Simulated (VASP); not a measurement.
# Pt2I (R-3m) in VASP: single point with PBE

Aim: the single point of Pt2I with PBE.

Program: VASP 6.6.1. These are calculated values, not measurements. Logs are shortened: lines on timing, memory, paths and dates and some standing lists are left out, and cuts for length are marked.

**1. The cell of the first run**

Symmetry: R-3m, No. 166, trigonal system. Conventional cell: a = 3.606 Å, b = 3.606 Å, c = 16.716 Å, α = 90.00°, β = 90.00°, γ = 120.00°. Pt (site symmetry 3m) has 9 Pt at 2.69 to 3.61 Å and 4 I at 2.84 to 3.64 Å within 3.7 Å. Within 3.7 Å of I (site symmetry -3m) lie 8 Pt at 2.84 to 3.64 Å and 6 I at 3.61 Å.

**2. Single point, PBE**

File INCAR:

```
PREC = Accurate ; ENCUT = 500
EDIFF = 1E-6 ; ISMEAR = 0
SIGMA = 0.1 ; LREAL = F
LASPH = T ; NELM = 120
ALGO = Normal ; ISIF = 2
LWAVE = F ; LCHARG = T
GGA = PE ; LELF = T
LVHAR = T ; NBANDS = 20
GGA_COMPAT = F
```

File KPOINTS:

```
regular mesh
0
Gamma
  6 6 6
```

File POSCAR:

```
Pt2I
1.0
    1.8029828224      1.0409526178      5.5720343128
   -1.8029828224      1.0409526178      5.5720343128
    0.0000000000     -2.0819052357      5.5720343128
Pt I
2 1
Direct
    0.7825118132      0.7825118132      0.7825118132
    0.2174881868      0.2174881868      0.2174881868
    0.0000000000      0.0000000000      0.0000000000
```

Potentials or basis: VASP PAW PBE potentials, release 64 (Pt, I).

On the command line:

```console
$ cat potpaw_PBE.64/Pt/POTCAR potpaw_PBE.64/I/POTCAR > POTCAR
$ mpirun -np 1 vasp_std > vasp.out
```

OUTCAR:

```text
PREC = Accurate
   ENCUT = 500
   EDIFF = 1E-6
   ISMEAR = 0
   LREAL = F
   LASPH = T
   NELM = 120
   ISIF = 2
   GGA = PE

 ion  position               nearest neighbor table
   1  0.783  0.783  0.783-   2 2.69   2 2.69   2 2.69   3 2.84   3 2.84   3 2.84
   2  0.217  0.217  0.217-   1 2.69   1 2.69   1 2.69   3 2.84   3 2.84   3 2.84
   3  0.000  0.000  0.000-   1 2.84   2 2.84   1 2.84   1 2.84   2 2.84   2 2.84

  LATTYP: Found a trigonal (rhomboedric) cell.
 ALAT       =     5.9482683021
 COS(alpha) =     0.8162480000

  Lattice vectors:

 A1 = (   1.8029828224,   1.0409526178,   5.5720343128)
 A2 = (  -1.8029828224,   1.0409526178,   5.5720343128)
 A3 = (   0.0000000000,  -2.0819052357,   5.5720343128)

Analysis of symmetry for initial positions (statically):
=====================================================================
 Subroutine PRICEL returns:
 Original cell was already a primitive cell.

 Routine SETGRP: Setting up the symmetry group for a
 trigonal (rhombohedral) supercell.

 Subroutine GETGRP returns: Found 12 space group operations
 (whereof 12 operations were pure point group operations)
 out of a pool of 12 trial point group operations.

The static configuration has the point symmetry D_3d.

Analysis of symmetry for dynamics (positions and initial velocities):
=====================================================================
 Subroutine PRICEL returns:
 Original cell was already a primitive cell.

 Routine SETGRP: Setting up the symmetry group for a
 trigonal (rhombohedral) supercell.

 Subroutine GETGRP returns: Found 12 space group operations
 (whereof 12 operations were pure point group operations)
 out of a pool of 12 trial point group operations.

The dynamic configuration has the point symmetry D_3d.

 Subroutine INISYM returns: Found 12 space group operations
 (whereof 12 operations are pure point group operations),
 and found     1 'primitive' translations

----------------------------------------------------------------------------------------

                                     Primitive cell

  volume of cell :      62.7462

  direct lattice vectors                    reciprocal lattice vectors
     1.802982822  1.040952618  5.572034313     0.277318227  0.160109753  0.059822556
    -1.802982822  1.040952618  5.572034313    -0.277318227  0.160109753  0.059822556
     0.000000000 -2.081905236  5.572034313     0.000000000 -0.320219506  0.059822556

  length of vectors
     5.948268302  5.948268302  5.948268302     0.325759528  0.325759528  0.325759528

  position of ions in fractional coordinates (direct lattice)
     0.782511813  0.782511813  0.782511813
     0.217488187  0.217488187  0.217488187
     0.000000000  0.000000000  0.000000000

  ion indices of the primitive-cell ions
   primitive index   ion index
                 1           1
                 2           2
                 3           3

----------------------------------------------------------------------------------------

 KPOINTS: regular mesh

Automatic generation of k-mesh.
 Grid dimensions read from file:
 generate k-points for:    6    6    6

 Generating k-lattice:

  Cartesian coordinates                     Fractional coordinates (reciprocal lattice)
     0.046219705  0.026684959  0.009970426     0.166666667 -0.000000000  0.000000000
    -0.046219705  0.026684959  0.009970426    -0.000000000  0.166666667  0.000000000
     0.000000000 -0.053369918  0.009970426     0.000000000  0.000000000  0.166666667

  Length of vectors
     0.054293255  0.054293255  0.054293255

  Shift w.r.t. Gamma in fractional coordinates (k-lattice)
     0.000000000  0.000000000  0.000000000

 Subroutine IBZKPT returns following result:
 ===========================================

 Found     32 irreducible k-points:

 Following reciprocal coordinates:
            Coordinates               Weight
  0.000000  0.000000  0.000000      1.000000
  0.166667  0.000000  0.000000      6.000000
  0.333333  0.000000  0.000000      6.000000
  0.500000 -0.000000 -0.000000      3.000000
  0.166667  0.166667  0.000000      6.000000
  0.333333  0.166667 -0.000000     12.000000
[... 16 lines left out ...]
  0.500000  0.500000  0.166667      6.000000
 -0.333333  0.500000  0.166667     12.000000
 [... further k-points ...]
   k-points           NKPTS =     32   k-points in BZ     NKDIM =     32   number of bands    NBANDS=     20
   number of dos      NEDOS =    301   number of ions     NIONS =      3
   total plane-waves  NPLWV = 110592
   dimension x,y,z NGX =    48 NGY =   48 NGZ =   48
   dimension x,y,z NGXF=    96 NGYF=   96 NGZF=   96
   ions per type =               2   1
   NGX,Y,Z   is equivalent  to a cutoff of  13.42, 13.42, 13.42 a.u.
   NGXF,Y,Z  is equivalent  to a cutoff of  26.83, 26.83, 26.83 a.u.
 SYSTEM =  unknown system
   PREC   = accura    normal or accurate (medium, high low for compatibility)
   ISTART =      0    job   : 0-new  1-cont  2-samecut
   ICHARG =      2    charge: 1-file 2-atom 10-const
   ISPIN  =      1    spin polarized calculation?
   LNONCOLLINEAR =      F non collinear calculations
   LSORBIT =      F    spin-orbit coupling
   LASPH  =      T    aspherical Exc in radial PAW
   ENCUT  =  500.0 eV  36.75 Ry    6.06 a.u.  10.85 10.85 10.85*2*pi/ulx,y,z
   NELM   =    120;   NELMIN=  2; NELMDL= -5     # of ELM steps
   EDIFF  = 0.1E-05   stopping-criterion for ELM
   LREAL  =      F    real-space projection
   EDIFFG = 0.1E-04   stopping-criterion for IOM
   NSW    =      0    number of steps for IOM
   IBRION =     -1    ionic relax: 0-MD 1-quasi-New 2-CG
   NFREE  =      0    steps in history (QN), initial steepest desc. (CG)
   ISIF   =      2    stress and relaxation
   ISYM   =      2    0-nonsym 1-usesym 2-fastsym
   POTIM  = 0.5000    time-step for ionic-motion
   TEBEG  =    0.0;   TEEND  =   0.0 temperature during run
   PSTRESS=    0.0 pullay stress
   NELECT =      27.0000    total number of electrons
   NUPDOWN=      -1.0000    fix difference up-down
   EMIN   =  10.00;   EMAX   =-10.00  energy-range for DOS
   EFERMI =   0.00;   METHOD = LEGACY
   ISMEAR =     0;   SIGMA  =   0.10  broadening in eV -4-tet -1-fermi 0-gaus
   EFERMI_NEDOS =   21; number of points for ismear=-14 and -15
   IALGO  =     38    algorithm
   IMIX   =      4    mixing-type and parameters
     AMIX     =   0.40;   BMIX     =  1.00
     AMIX_MAG =   1.60;   BMIX_MAG =  1.00
  volume/ion in A,a.u.               =      20.92       141.14
  Fermi-wavevector in a.u.,A,eV,Ry     =   1.235948  2.335603 20.783819  1.527568
  Thomas-Fermi vector in A             =   2.370577
   LORBIT       =      0    0 simple, 1 ext, 2 COOP (PROOUT), +10 PAW based schemes
   GGA     = PE    functional components
   LHFCALC =     F    Hartree Fock is set to
   AEXX    =    0.0000 exact exchange contribution
   IVDW    =     0    specifies the selected vdW correction
   LEPSILON=     F    determine dielectric tensor
   LRPA    =     F    only Hartree local field effects (RPA)
 non-spin polarized calculation
 Gauss-broadening in eV      SIGMA  =   0.10
  energy-cutoff  :      500.00
  volume of cell :       62.75
 maximum number of plane-waves:      1635
 NGX is ok and might be reduce to    48

 number of electron      27.0000001 magnetization

 Free energy of the ion-electron system (eV)
  ---------------------------------------------------
  ext. energy  EPLUGINS =         0.00000000
  ---------------------------------------------------
  free energy    TOTEN  =       -12.17510379 eV

  energy without entropy =      -12.15867932  energy(sigma->0) =      -12.16689155

 E-fermi :   8.7329     XC(G=0): -11.4708

 val. band max:        8.7237796929   @ k =   0.3333   0.3333   0.0000
 cond. band min:       8.7724191094   @ k =   0.3333   0.1667  -0.0000
 fundamental gap:      0.0486394165
 Fermi energy:         8.7328981881

 k-point     1 :       0.0000    0.0000    0.0000
  band No.  band energies     occupation
      1      -6.7343      2.00000
      2       2.0389      2.00000
      3       3.5234      2.00000
      4       4.4725      2.00000
      5       4.4725      2.00000
      6       4.8171      2.00000
[... 12 lines left out ...]
     19      16.0154      0.00000
     20      18.3666      0.00000

 k-point     2 :       0.1667    0.0000    0.0000
  band No.  band energies     occupation
      1      -6.4675      2.00000
      2       2.1678      2.00000
      3       3.4119      2.00000
      4       4.4482      2.00000
      5       4.4543      2.00000
      6       4.7784      2.00000
[... 12 lines left out ...]
     19      16.5895      0.00000
     20      18.0286      0.00000

 k-point     3 :       0.3333    0.0000    0.0000
  band No.  band energies     occupation
      1      -5.8355      2.00000
      2       2.1777      2.00000
      3       2.6115      2.00000
      4       4.3153      2.00000
      5       4.4400      2.00000
      6       4.9018      2.00000
[... 12 lines left out ...]
     19      15.5734      0.00000
     20      17.2501      0.00000

 k-point     4 :       0.5000   -0.0000   -0.0000
  band No.  band energies     occupation
      1      -5.4432      2.00000
      2       1.4522      2.00000
      3       2.6879      2.00000
      4       4.2535      2.00000
      5       4.4458      2.00000
      6       4.9689      2.00000
[... 12 lines left out ...]
     19      14.4280      0.00000
     20      16.8590      0.00000

 k-point     5 :       0.1667    0.1667    0.0000
  band No.  band energies     occupation
      1      -6.4591      2.00000
      2       1.9845      2.00000
      3       3.4461      2.00000
      4       4.4226      2.00000
      5       4.5049      2.00000
      6       4.9110      2.00000
[... 12 lines left out ...]
     19      16.5643      0.00000
     20      17.7444      0.00000

 k-point     6 :       0.3333    0.1667   -0.0000
  band No.  band energies     occupation
      1      -6.0003      2.00000
      2       2.1871      2.00000
      3       2.8694      2.00000
      4       4.0784      2.00000
      5       4.5328      2.00000
      6       5.0030      2.00000
[... 12 lines left out ...]
     19      16.4001      0.00000
     20      16.9734      0.00000

 k-point     7 :       0.5000    0.1667    0.0000
  band No.  band energies     occupation
      1      -5.4520      2.00000
      2       1.8193      2.00000
      3       2.7540      2.00000
      4       3.5197      2.00000
      5       4.5385      2.00000
      6       4.9727      2.00000
[... 12 lines left out ...]
     19      15.4146      0.00000
     20      17.8057      0.00000
[... 277 lines left out ...]
 k-point    20 :       0.5000    0.3333    0.1667
  band No.  band energies     occupation
      1      -5.9668      2.00000
      2       1.8541      2.00000
      3       2.9392      2.00000
      4       3.9583      2.00000
      5       4.6324      2.00000
      6       5.1236      2.00000
[... 12 lines left out ...]
     19      15.9753      0.00000
     20      16.9509      0.00000

 k-point    21 :      -0.3333    0.3333    0.1667
  band No.  band energies     occupation
      1      -5.4384      2.00000
      2       1.7922      2.00000
      3       2.6049      2.00000
      4       3.4419      2.00000
      5       4.6650      2.00000
      6       5.1462      2.00000
[... 12 lines left out ...]
     19      15.4998      0.00000
     20      16.2289      0.00000

 k-point    22 :      -0.1667    0.3333    0.1667
  band No.  band energies     occupation
      1      -5.4542      2.00000
      2       1.6574      2.00000
      3       2.8020      2.00000
      4       3.5554      2.00000
      5       4.8493      2.00000
      6       5.0500      2.00000
[... 12 lines left out ...]
     19      15.7011      0.00000
     20      17.3777      0.00000

 k-point    23 :       0.5000    0.5000    0.1667
  band No.  band energies     occupation
      1      -5.7906      2.00000
      2       1.7501      2.00000
      3       2.4902      2.00000
      4       4.2622      2.00000
      5       4.7195      2.00000
      6       4.8799      2.00000
[... 12 lines left out ...]
     19      16.6503      0.00000
     20      17.7269      0.00000

 k-point    24 :      -0.3333    0.5000    0.1667
  band No.  band energies     occupation
      1      -5.4327      2.00000
      2       1.6580      2.00000
      3       2.6723      2.00000
      4       3.3803      2.00000
      5       4.8877      2.00000
      6       4.9875      2.00000
[... 12 lines left out ...]
     19      15.9839      0.00000
     20      16.4032      0.00000

 [... further k-points ...]
[... 5 lines left out ...]
  --------------------------------------------------------------------------------------
  -------------------------------------------------------------------------------------
  Total       -0.1179673     -0.1179673     -0.1929592      0.0000000      0.0000000      0.0000000
  in kB       -3.0122050     -3.0122050     -4.9270663      0.0000000      0.0000000      0.0000000
  external PRESSURE =      -3.6504921 kB  Pullay stress =       0.0000000 kB

 VOLUME and BASIS-vectors are now :
 -----------------------------------------------------------------------------
  energy-cutoff  :      500.00
  volume of cell :       62.75
      direct lattice vectors                 reciprocal lattice vectors
     1.802982822  1.040952618  5.572034313     0.277318227  0.160109753  0.059822556
    -1.802982822  1.040952618  5.572034313    -0.277318227  0.160109753  0.059822556
     0.000000000 -2.081905236  5.572034313     0.000000000 -0.320219506  0.059822556

 POSITION                                       TOTAL-FORCE (eV/Angst)
 -----------------------------------------------------------------------------------
      0.00000     -0.00000     13.08055         0.000000      0.000000     -0.025444
      0.00000     -0.00000      3.63555         0.000000     -0.000000      0.025444
      0.00000      0.00000      0.00000         0.000000     -0.000000      0.000000
 -----------------------------------------------------------------------------------
    total drift:                                0.000000      0.000000     -0.000000

  FREE ENERGIE OF THE ION-ELECTRON SYSTEM (eV)
  ---------------------------------------------------
  free  energy   TOTEN  =       -12.1751037871 eV

  energy  without entropy=      -12.1586793152  energy(sigma->0) =      -12.16689155
```

Run time: 3.2 min. Hardware: 1 thread of Intel Xeon 8481C, shared host; peak memory 0.31 GiB.

What came out:

| Property | Result |
| --- | --- |
| Free energy | -12.1751 eV |
| Pressure | -0.4 GPa |
| Largest force | 0.025 eV/Å |
| Band gap on the k mesh | zero (an odd number of electrons rules out a gap without spin polarisation) |

Forces in eV/Å, atoms in the order of the input:
```
Pt   0.000  0.000 -0.025
Pt   0.000  0.000  0.025
I    0.000  0.000  0.000
```

Caveat: spin-orbit coupling is left out, which moves the levels of the heavy elements.

The gap in the log of VASP goes by the Fermi energy; the results here count the filled bands.